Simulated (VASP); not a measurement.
# Y2H2C in VASP: single point with r2SCAN

Aim: the single point of Y2H2C with r2SCAN.

Everything below comes from runs of VASP 6.6.1. Logs are shortened: lines on timing, memory, paths and dates and some standing lists are left out, and cuts for length are marked.

## 1. The cell of the first run

The cell holds a disordered packing, 5 atoms: a = 4.666 Å, b = 3.218 Å, c = 4.945 Å, α = 90.64°, β = 89.67°, γ = 86.03°.

## 2. Single point, r2SCAN

POSCAR reads:

```
Y2H2C
1.0
    4.6533020000      0.3211980000      0.1283380000
    0.0036730000      3.2169480000     -0.0903310000
   -0.1139280000      0.0836210000      4.9428030000
H Y C
2 2 1
Direct
    0.7101440000      0.0516160000      0.4508400000
    0.9586470000      0.9420020000      0.1521170000
    0.7735880000      0.4013740000      0.8492020000
    0.2591130000      0.8572110000      0.5045980000
    0.8009440000      0.5540390000      0.3501140000
```

INCAR.step1 reads:

```
SYSTEM = Y2H2C
PREC = Accurate ; ENCUT = 580
ISMEAR = 0 ; SIGMA = 0.0108
LREAL = .False. ; LASPH = .True.
NELM = 120 ; NBANDS = 22
GGA = PE ; ALGO = Normal
EDIFF = 1E-5 ; LWAVE = .True.
LCHARG = .False. ; GGA_COMPAT = .False.
```

INCAR.step2 reads:

```
SYSTEM = Y2H2C
PREC = Accurate ; ENCUT = 580
EDIFF = 1E-6 ; ISMEAR = 0
SIGMA = 0.0108 ; LREAL = .False.
LASPH = .True. ; NELM = 120
ALGO = Normal ; ISIF = 2
LWAVE = .False. ; LCHARG = .False.
METAGGA = R2SCAN ; LMIXTAU = .True.
NBANDS = 22 ; ISTART = 1
GGA_COMPAT = .False.
```

KPOINTS reads:

```
Automatic mesh
0
Gamma
  4 6 4
  0.5 0 0
```

Potentials or basis: VASP PAW PBE potentials, release 64 (H, Y_sv, C).

On the command line:

```console
cat potpaw_PBE.64/H/POTCAR potpaw_PBE.64/Y_sv/POTCAR potpaw_PBE.64/C/POTCAR > POTCAR
cp INCAR.step1 INCAR
mpirun -np 1 vasp_std > vasp.out
cp INCAR.step2 INCAR
mpirun -np 1 vasp_std > vasp.out
```

OUTCAR:

```text
SYSTEM = Y2H2C
   PREC = Accurate
   ENCUT = 580
   EDIFF = 1E-6
   ISMEAR = 0
   LREAL = .False.
   LASPH = .True.
   NELM = 120
   ISIF = 2
   METAGGA = R2SCAN
   ISTART = 1

 ion  position               nearest neighbor table
   1  0.710  0.052  0.451-   4 2.25   3 2.29   4 2.61
   2  0.959  0.942  0.152-   3 2.25   4 2.25   3 2.49
   3  0.774  0.401  0.849-   2 2.25   1 2.29   2 2.49   5 2.53   5 2.53   4 3.23   4 3.23   4 3.26
                             4 3.51   4 4.21   4 4.27   4 4.29
   4  0.259  0.857  0.505-   2 2.25   1 2.25   5 2.53   1 2.61   5 2.75   5 3.09   3 3.23   3 3.23
                             3 3.26   3 3.51   3 4.21   3 4.27   3 4.29
   5  0.801  0.554  0.350-   3 2.53   3 2.53   4 2.53   4 2.75   4 3.09

  LATTYP: Found a triclinic cell.
 ALAT       =     3.2182180807
 B/A-ratio  =     1.8173734020
 C/A-ratio  =     1.5365095778
 COS(alpha) =     0.0016194372
 COS(beta)  =     0.0111793245
 COS(gamma) =     0.6054329239

  Lattice vectors:

 A1 = (   0.0036730000,   3.2169480000,  -0.0903310000)
 A2 = (   4.6569750000,   3.5381460000,   0.0380070000)
 A3 = (   0.1139280000,  -0.0836210000,  -4.9428030000)

Analysis of symmetry for initial positions (statically):
=====================================================================
 Subroutine PRICEL returns:
 Original cell was already a primitive cell.

 Routine SETGRP: Setting up the symmetry group for a
 triclinic supercell.

 Subroutine GETGRP returns: Found  1 space group operations
 (whereof  1 operations were pure point group operations)
 out of a pool of  2 trial point group operations.

The static configuration has the point symmetry C_1 .

Analysis of symmetry for dynamics (positions and initial velocities):
=====================================================================
 Subroutine PRICEL returns:
 Original cell was already a primitive cell.

 Routine SETGRP: Setting up the symmetry group for a
 triclinic supercell.

 Subroutine GETGRP returns: Found  1 space group operations
 (whereof  1 operations were pure point group operations)
 out of a pool of  2 trial point group operations.

The dynamic configuration has the point symmetry C_1 .

 Subroutine INISYM returns: Found  1 space group operations
 (whereof  1 operations are pure point group operations),
 and found     1 'primitive' translations

----------------------------------------------------------------------------------------

                                     Primitive cell

  volume of cell :      74.0706

  direct lattice vectors                    reciprocal lattice vectors
     4.653302000  0.321198000  0.128338000     0.214771909 -0.000106165  0.004952132
     0.003673000  3.216948000 -0.090331000    -0.021288956  0.310716565 -0.005747313
    -0.113928000  0.083621000  4.942803000    -0.005965532  0.005681182  0.202080741

  length of vectors
     4.666139550  3.218218081  4.944822905     0.214829020  0.311498050  0.202248583

  position of ions in fractional coordinates (direct lattice)
     0.710144000  0.051616000  0.450840000
     0.958647000  0.942002000  0.152117000
     0.773588000  0.401374000  0.849202000
     0.259113000  0.857211000  0.504598000
     0.800944000  0.554039000  0.350114000

  ion indices of the primitive-cell ions
   primitive index   ion index
                 1           1
                 2           2
                 3           3
                 4           4
                 5           5

----------------------------------------------------------------------------------------

 KPOINTS: Automatic mesh

Automatic generation of k-mesh.
 Grid dimensions read from file:
 generate k-points for:    4    6    4

 Generating k-lattice:

  Cartesian coordinates                     Fractional coordinates (reciprocal lattice)
     0.053692977 -0.000026541  0.001238033     0.250000000  0.000000000  0.000000000
    -0.003548159  0.051786094 -0.000957886     0.000000000  0.166666667  0.000000000
    -0.001491383  0.001420295  0.050520185    -0.000000000  0.000000000  0.250000000

  Length of vectors
     0.053707255  0.051916342  0.050562146

  Shift w.r.t. Gamma in fractional coordinates (k-lattice)
     0.500000000  0.000000000  0.000000000

 Subroutine IBZKPT returns following result:
 ===========================================

 Found     48 irreducible k-points:

 Following reciprocal coordinates:
            Coordinates               Weight
  0.125000  0.000000  0.000000      2.000000
  0.375000 -0.000000  0.000000      2.000000
  0.125000  0.166667  0.000000      2.000000
  0.375000  0.166667 -0.000000      2.000000
 -0.375000  0.166667 -0.000000      2.000000
 -0.125000  0.166667 -0.000000      2.000000
[... 16 lines left out ...]
 -0.375000  0.333333  0.250000      2.000000
 -0.125000  0.333333  0.250000      2.000000
 [... further k-points ...]
   k-points           NKPTS =     48   k-points in BZ     NKDIM =     48   number of bands    NBANDS=     22
   number of dos      NEDOS =    301   number of ions     NIONS =      5
   total plane-waves  NPLWV =  44800
   dimension x,y,z NGX =    40 NGY =   28 NGZ =   40
   dimension x,y,z NGXF=    80 NGYF=   56 NGZF=   80
   ions per type =               2   2   1
   NGX,Y,Z   is equivalent  to a cutoff of  14.25, 14.46, 13.45 a.u.
   NGXF,Y,Z  is equivalent  to a cutoff of  28.50, 28.93, 26.90 a.u.
 SYSTEM =  Y2H2C
   PREC   = accura    normal or accurate (medium, high low for compatibility)
   ISTART =      1    job   : 0-new  1-cont  2-samecut
   ICHARG =      0    charge: 1-file 2-atom 10-const
   ISPIN  =      1    spin polarized calculation?
   LNONCOLLINEAR =      F non collinear calculations
   LSORBIT =      F    spin-orbit coupling
   LASPH  =      T    aspherical Exc in radial PAW
   ENCUT  =  580.0 eV  42.63 Ry    6.53 a.u.   9.16  6.32  9.71*2*pi/ulx,y,z
   NELM   =    120;   NELMIN=  2; NELMDL=  0     # of ELM steps
   EDIFF  = 0.1E-05   stopping-criterion for ELM
   LREAL  =      F    real-space projection
   EDIFFG = 0.1E-04   stopping-criterion for IOM
   NSW    =      0    number of steps for IOM
   IBRION =     -1    ionic relax: 0-MD 1-quasi-New 2-CG
   NFREE  =      0    steps in history (QN), initial steepest desc. (CG)
   ISIF   =      2    stress and relaxation
   ISYM   =      2    0-nonsym 1-usesym 2-fastsym
   POTIM  = 0.5000    time-step for ionic-motion
   TEBEG  =    0.0;   TEEND  =   0.0 temperature during run
   PSTRESS=    0.0 pullay stress
   NELECT =      28.0000    total number of electrons
   NUPDOWN=      -1.0000    fix difference up-down
   EMIN   =  10.00;   EMAX   =-10.00  energy-range for DOS
   EFERMI =   0.00;   METHOD = LEGACY
   ISMEAR =     0;   SIGMA  =   0.01  broadening in eV -4-tet -1-fermi 0-gaus
   EFERMI_NEDOS =   21; number of points for ismear=-14 and -15
   IALGO  =     38    algorithm
   IMIX   =      4    mixing-type and parameters
     AMIX     =   0.40;   BMIX     =  1.00
     AMIX_MAG =   1.60;   BMIX_MAG =  1.00
  volume/ion in A,a.u.               =      14.81        99.97
  Fermi-wavevector in a.u.,A,eV,Ry     =   1.183710  2.236888 19.064080  1.401170
  Thomas-Fermi vector in A             =   2.319939
   LORBIT       =      0    0 simple, 1 ext, 2 COOP (PROOUT), +10 PAW based schemes
   METAGGA = R2SCAN    functional components
   LHFCALC =     F    Hartree Fock is set to
   AEXX    =    0.0000 exact exchange contribution
   IVDW    =     0    specifies the selected vdW correction
   LEPSILON=     F    determine dielectric tensor
   LRPA    =     F    only Hartree local field effects (RPA)
 non-spin polarized calculation
 Gauss-broadening in eV      SIGMA  =   0.01
  energy-cutoff  :      580.00
  volume of cell :       74.07
 maximum number of plane-waves:      2368
 NGX is ok and might be reduce to    40

 number of electron      28.0000001 magnetization

 Free energy of the ion-electron system (eV)
  ---------------------------------------------------
  ext. energy  EPLUGINS =         0.00000000
  ---------------------------------------------------
  free energy    TOTEN  =       -54.62912782 eV

  energy without entropy =      -54.62878722  energy(sigma->0) =      -54.62895752

 E-fermi :   3.6079     XC(G=0): -10.5449

 val. band max:        3.6033007493   @ k =  -0.1250   0.3333  -0.0000
 cond. band min:       3.6131863294   @ k =   0.1250   0.0000   0.5000
 fundamental gap:      0.0098855801
 Fermi energy:         3.6079051582

 k-point     1 :       0.1250    0.0000    0.0000
  band No.  band energies     occupation
      1     -40.6676      2.00000
      2     -40.2271      2.00000
      3     -20.2828      2.00000
      4     -20.1104      2.00000
      5     -19.6559      2.00000
      6     -19.5597      2.00000
[... 14 lines left out ...]
     21       8.2890      0.00000
     22       8.9210      0.00000

 k-point     2 :       0.3750   -0.0000    0.0000
  band No.  band energies     occupation
      1     -40.6592      2.00000
      2     -40.2347      2.00000
      3     -20.2911      2.00000
      4     -20.1634      2.00000
      5     -19.6375      2.00000
      6     -19.5862      2.00000
[... 14 lines left out ...]
     21       8.2280      0.00000
     22       8.9756      0.00000

 k-point     3 :       0.1250    0.1667    0.0000
  band No.  band energies     occupation
      1     -40.6454      2.00000
      2     -40.2068      2.00000
      3     -20.2416      2.00000
      4     -20.0869      2.00000
      5     -19.8750      2.00000
      6     -19.5340      2.00000
[... 14 lines left out ...]
     21       8.1082      0.00000
     22       8.9138      0.00000
[... 476 lines left out ...]
 k-point    23 :      -0.3750    0.3333    0.2500
  band No.  band energies     occupation
      1     -40.5947      2.00000
      2     -40.1703      2.00000
      3     -20.3318      2.00000
      4     -20.2638      2.00000
      5     -20.0408      2.00000
      6     -19.8114      2.00000
[... 14 lines left out ...]
     21       8.5252      0.00000
     22       8.6713      0.00000

 k-point    24 :      -0.1250    0.3333    0.2500
  band No.  band energies     occupation
      1     -40.5972      2.00000
      2     -40.1689      2.00000
      3     -20.3093      2.00000
      4     -20.1701      2.00000
      5     -20.0787      2.00000
      6     -19.8144      2.00000
[... 14 lines left out ...]
     21       8.5734      0.00000
     22       8.8208      0.00000

 [... further k-points ...]

------------------------ aborting loop because EDIFF is reached ----------------------------------------

  FORCE on cell =-STRESS in cart. coord.  units (eV):
  Direction    XX          YY          ZZ          XY          YZ          ZX
  --------------------------------------------------------------------------------------
  -------------------------------------------------------------------------------------
  Total       -1.1017402      4.8369976     -3.2841733      0.5011139     -0.4078461     -1.1182713
  in kB      -23.8310756    104.6261698    -71.0379657     10.8392907     -8.8218732    -24.1886507
  external PRESSURE =       3.2523762 kB  Pullay stress =       0.0000000 kB

 VOLUME and BASIS-vectors are now :
 -----------------------------------------------------------------------------
  energy-cutoff  :      580.00
  volume of cell :       74.07
      direct lattice vectors                 reciprocal lattice vectors
     4.653302000  0.321198000  0.128338000     0.214771909 -0.000106165  0.004952132
     0.003673000  3.216948000 -0.090331000    -0.021288956  0.310716565 -0.005747313
    -0.113928000  0.083621000  4.942803000    -0.005965532  0.005681182  0.202080741

 POSITION                                       TOTAL-FORCE (eV/Angst)
 -----------------------------------------------------------------------------------
      3.25334      0.43184      2.31489         0.310237     -0.040712      0.112851
      4.44700      3.35101      0.78982         0.207492     -0.528239     -0.619745
      3.50446      1.61069      4.26046         0.040289      0.660411      2.201608
      1.15139      2.88302      2.44995         0.158645      0.050153     -2.649610
      3.68918      2.06885      1.78329        -0.716662     -0.141613      0.954897
 -----------------------------------------------------------------------------------
    total drift:                                0.000023     -0.000060     -0.000391

  FREE ENERGIE OF THE ION-ELECTRON SYSTEM (eV)
  ---------------------------------------------------
  free  energy   TOTEN  =       -54.6291278178 eV

  energy  without entropy=      -54.6287872160  energy(sigma->0) =      -54.62895752
```

It took 7 min on 1 thread of Intel Xeon 8481C, shared host; peak memory 0.28 GiB.

What came out:

- Free energy: -54.6291 eV
- Pressure: 0.3 GPa
- Largest force: 2.655 eV/Å
- Band gap on the k mesh: zero (bands 14 and 15 overlap by 0.21 eV)

Forces in eV/Å, atoms in the order of the input:
```
H    0.310 -0.041  0.113
H    0.207 -0.528 -0.620
Y    0.040  0.660  2.202
Y    0.159  0.050 -2.650
C   -0.717 -0.142  0.955
```

Stress tensor (GPa, compression positive):
```
-2.38  1.08 -2.42
 1.08 10.46 -0.88
-2.42 -0.88 -7.10
```

Caveat: the PAW data sets were made with another functional, which shifts forces and pressure a little.
